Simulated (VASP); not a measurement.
Here is a VASP 6.6.1 calculation.

Contents of INCAR:

```
  PREC = Accurate
  ENCUT = 520
  EDIFF = 1E-6
  ISMEAR = -1
  SIGMA = 0.05
  LREAL = F
  LASPH = T
  NELM = 120
  ALGO = Normal
  ISIF = 2
  LWAVE = F
  LCHARG = F
  GGA = PE
  NBANDS = 98
  GGA_COMPAT = F
```

The input KPOINTS:

```
regular mesh
0
Gamma
  3 3 2
```

Contents of POSCAR:

```
Al3W4O16
1.0
    4.5459190000      2.8596840000      0.0000000000
    4.5459190000     -2.8596840000      0.0000000000
    0.3638140000      0.0000000000     -9.0975940000
Al W O
3 4 16
Direct
    0.2502933027      0.2504887788      0.2493230628
    0.7502672005      0.7505343629      0.2493544997
   -0.2497966841      0.7505750353      0.7493476847
    0.7476151323      0.2545613544     -0.0056571001
    0.2542034818      0.7474432944     -0.0058906783
    0.7532731760      0.2465196326      0.5045129514
    0.2463001983      0.7532264881      0.5043968768
    0.4042289949      0.9057907060      0.3472448869
    0.0962573367      0.5952341467      0.1514365227
    0.5950048648      0.0965340548      0.1514457559
    0.9055465173      0.4045135360      0.3472326859
    0.0985635442      0.0986590093      0.1010852979
    0.9038255435      0.9040787184      0.3900885223
    0.4020797497      0.4022629868      0.3975962216
    0.5967021388      0.5969616081      0.1085865120
    0.4190242948      0.8690628305      0.8535715047
    0.0814387547      0.6320226654      0.6451103446
    0.6317226761      0.0817388317      0.6451010014
    0.8687946594      0.4193401043      0.8535754618
    0.1089323119      0.1090802303      0.5899955527
    0.8957143963      0.8960441530      0.8978647541
    0.3917374760      0.3918168554      0.9086744253
    0.6047738728      0.6050263482      0.6008322640
```

Potentials or basis: VASP PAW PBE potentials, release 64 (Al, W_sv, O).

Launch:

```console
$ cat potpaw_PBE.64/Al/POTCAR potpaw_PBE.64/W_sv/POTCAR potpaw_PBE.64/O/POTCAR > POTCAR
$ mpirun -np 1 vasp_std > vasp.out
```

Q: What does it give for the pressure?

A: 13.5 GPa.

Q: Predict the band gap on the k mesh.

A: Zero (an odd number of electrons rules out a gap without spin polarisation).

Q: What does it give for the largest force?

A: 0.329 eV/Å.

Stress tensor (GPa, compression positive):
```
11.03  0.00  1.39
 0.00 17.50  0.00
 1.39  0.00 11.83
```

Caveat: the k points lie up to 0.43 Å⁻¹ apart, too coarse for converged energies and pressures of a metal; spin-orbit coupling is left out, which moves the levels of the heavy elements; an odd number of electrons without spin polarisation forces a metal; a magnetic or distorted state may lie lower.

Timing: the PBE single point behind this (23 atoms in its input) took 9.9 min on one MPI rank of virtual AMD Turin. The host was shared, so the time is rough.
